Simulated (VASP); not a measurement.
# Cd3S5 (P-62m) in VASP: further runs, part 2 of 3

VASP 6.6.1. Earlier steps stand in the parts before.

## 3. Single point, PBE

This run uses another cell than the first one, of 27.23 Å³/atom.

Input file INCAR:

```
PREC = Accurate
ENCUT = 520
EDIFF = 1E-7
ISMEAR = 0
SIGMA = 0.2
LREAL = F
LASPH = T
NELM = 80
ALGO = Normal
ISIF = 2
LWAVE = F
LCHARG = F
GGA = PE
NBANDS = 43
```

Input file KPOINTS:

```
Automatic mesh
0
Gamma
  4 6 6
```

Input file POSCAR:

```
Cd3S5
1.0
    0.0000000000      0.0000000000      5.0188069737
    7.0790376727      0.0000000000      0.0000000000
   -3.5395188363      6.1306264589      0.0000000000
Cd S
3 5
Direct
    0.5000000000      0.6522718019      1.0000000000
    0.5000000000      0.0000000000      0.6522718019
    0.5000000000      0.3477281981      0.3477281981
    0.2077816322      0.3333333333      0.6666666667
    0.7922183678      0.3333333333      0.6666666667
    0.7922183678      0.6666666667      0.3333333333
    0.2077816322      0.6666666667      0.3333333333
    0.5000000000      0.0000000000      0.0000000000
```

Potentials or basis: VASP PAW PBE potentials, release 64 (Cd, S).

On the command line:

```console
$ cat potpaw_PBE.64/Cd/POTCAR potpaw_PBE.64/S/POTCAR > POTCAR
$ mpirun -np 1 vasp_std > vasp.out
```

OUTCAR:

```text
PREC = Accurate
   ENCUT = 520
   EDIFF = 1E-7
   ISMEAR = 0
   LREAL = F
   LASPH = T
   NELM = 80
   ISIF = 2
   GGA = PE

 ion  position               nearest neighbor table
   1  0.500  0.652  0.000-   8 2.46   7 2.74   6 2.74   5 2.74   4 2.74
   2  0.500  0.000  0.652-   8 2.46   5 2.74   4 2.74   7 2.74   6 2.74
   3  0.500  0.348  0.348-   8 2.46   5 2.74   4 2.74   7 2.74   6 2.74
   4  0.208  0.333  0.667-   5 2.09   2 2.74   1 2.74   3 2.74
   5  0.792  0.333  0.667-   4 2.09   2 2.74   1 2.74   3 2.74
   6  0.792  0.667  0.333-   7 2.09   1 2.74   2 2.74   3 2.74
   7  0.208  0.667  0.333-   6 2.09   1 2.74   2 2.74   3 2.74
   8  0.500  0.000  0.000-   2 2.46   1 2.46   3 2.46

  LATTYP: Found a hexagonal cell.
 ALAT       =     7.0790376727
 C/A-ratio  =     0.7089674057

  Lattice vectors:

 A1 = (   7.0790376727,   0.0000000000,   0.0000000000)
 A2 = (  -3.5395188363,   6.1306264589,   0.0000000000)
 A3 = (   0.0000000000,   0.0000000000,   5.0188069737)
[... 187 lines left out ...]
 cond. band min:       1.8187089071   @ k =   0.5000   0.1667   0.1667
 fundamental gap:      0.1403318374
 Fermi energy:         1.7056581113

 k-point     1 :       0.0000    0.0000    0.0000
  band No.  band energies     occupation
      1     -13.5143      2.00000
      2     -13.2981      2.00000
      3     -10.5721      2.00000
      4      -9.1695      2.00000
      5      -9.0639      2.00000
      6      -6.9900      2.00000
[... 955 lines left out ...]
     42       7.2078      0.00000
     43       7.7578      0.00000

------------------------ aborting loop because EDIFF is reached ----------------------------------------

  FORCE on cell =-STRESS in cart. coord.  units (eV):
  Direction    XX          YY          ZZ          XY          YZ          ZX
  --------------------------------------------------------------------------------------
  -------------------------------------------------------------------------------------
  Total        0.2365589      0.2365589      0.4465471      0.0000000      0.0000000      0.0000000
  in kB        1.7400845      1.7400845      3.2847192      0.0000000      0.0000000      0.0000000
  external PRESSURE =       2.2549628 kB  Pullay stress =       0.0000000 kB

 VOLUME and BASIS-vectors are now :
 -----------------------------------------------------------------------------
  energy-cutoff  :      520.00
  volume of cell :      217.81
      direct lattice vectors                 reciprocal lattice vectors
     0.000000000  0.000000000  5.018806974     0.000000000  0.000000000  0.199250540
     7.079037673  0.000000000  0.000000000     0.141262138  0.081557734  0.000000000
    -3.539518836  6.130626459  0.000000000     0.000000000  0.163115467  0.000000000

 POSITION                                       TOTAL-FORCE (eV/Angst)
 -----------------------------------------------------------------------------------
      4.61746      0.00000      2.50940        -0.026202     -0.000000     -0.000000
     -2.30873      3.99883      2.50940         0.013101     -0.022692      0.000000
      1.23079      2.13179      2.50940         0.013101      0.022692      0.000000
     -0.00000      4.08708      1.04282         0.000000      0.000000     -0.101446
     -0.00000      4.08708      3.97599         0.000000     -0.000000      0.101446
      3.53952      2.04354      3.97599         0.000000      0.000000      0.101446
      3.53952      2.04354      1.04282         0.000000      0.000000     -0.101446
      0.00000      0.00000      2.50940         0.000000     -0.000000      0.000000
 -----------------------------------------------------------------------------------
    total drift:                                0.000014      0.000016      0.000000

  FREE ENERGIE OF THE ION-ELECTRON SYSTEM (eV)
  ---------------------------------------------------
  free  energy   TOTEN  =       -24.6885257227 eV

  energy  without entropy=      -24.6504575358  energy(sigma->0) =      -24.66949163
```

OSZICAR:

```text
N       E                     dE             d eps       ncg     rms          rms(c)
DAV:   1     0.457591409263E+03    0.45759E+03   -0.30784E+04  1806   0.137E+03
DAV:   2     0.752948824097E+01   -0.45006E+03   -0.43253E+03  2056   0.325E+02
DAV:   3    -0.259008671349E+02   -0.33430E+02   -0.33008E+02  2161   0.858E+01
DAV:   4    -0.265309506616E+02   -0.63008E+00   -0.62712E+00  2148   0.115E+01
DAV:   5    -0.265465745474E+02   -0.15624E-01   -0.15602E-01  2188   0.179E+00    0.178E+01
DAV:   6    -0.247825392854E+02    0.17640E+01   -0.32912E+00  2345   0.148E+01    0.127E+01
DAV:   7    -0.247049319389E+02    0.77607E-01   -0.15746E+00  2048   0.538E+00    0.505E+00
DAV:   8    -0.246903843717E+02    0.14548E-01   -0.24327E-01  2119   0.387E+00    0.108E+00
DAV:   9    -0.246880065066E+02    0.23779E-02   -0.30873E-02  2144   0.162E+00    0.299E-01
DAV:  10    -0.246882261944E+02   -0.21969E-03   -0.26501E-03  2111   0.287E-01    0.145E-01
DAV:  11    -0.246884249403E+02   -0.19875E-03   -0.55281E-04  2026   0.132E-01    0.783E-02
DAV:  12    -0.246885168412E+02   -0.91901E-04   -0.19718E-04  1927   0.753E-02    0.297E-02
DAV:  13    -0.246885241253E+02   -0.72841E-05   -0.18793E-05  2217   0.381E-02    0.116E-02
DAV:  14    -0.246885253120E+02   -0.11868E-05   -0.11236E-05  2028   0.241E-02    0.734E-03
DAV:  15    -0.246885254976E+02   -0.18555E-06   -0.11045E-06  2145   0.608E-03    0.274E-03
DAV:  16    -0.246885256826E+02   -0.18500E-06   -0.13746E-07  1398   0.159E-03    0.133E-03
DAV:  17    -0.246885257227E+02   -0.40151E-07   -0.92876E-08  1468   0.186E-03
   1 F= -.24688526E+02 E0= -.24669492E+02  d E =-.380682E-01
```

Run time: 6.2 min. Hardware: 1 thread of Intel Xeon 6975P-C (Granite Rapids), shared host; peak memory 0.4 GiB.

Results:

* Free energy: -24.6885 eV
* Pressure: 0.2 GPa
* Largest force: 0.101 eV/Å
* Band gap on the k mesh: zero (bands 33 and 34 overlap by 0.50 eV)

Forces on the atoms (eV/Å):
```
Cd  -0.026  0.000  0.000
Cd   0.013 -0.023  0.000
Cd   0.013  0.023  0.000
S    0.000  0.000 -0.101
S    0.000  0.000  0.101
S    0.000  0.000  0.101
S    0.000  0.000 -0.101
S    0.000  0.000  0.000
```

Stress tensor (GPa, compression positive):
```
0.17 0.00 0.00
0.00 0.17 0.00
0.00 0.00 0.33
```

Caveat: semilocal functionals underestimate gaps, and a narrow one can read as zero.

(Part 2 of 3 ends here.)

The gap in the log of VASP goes by the Fermi energy; the results here count the filled bands.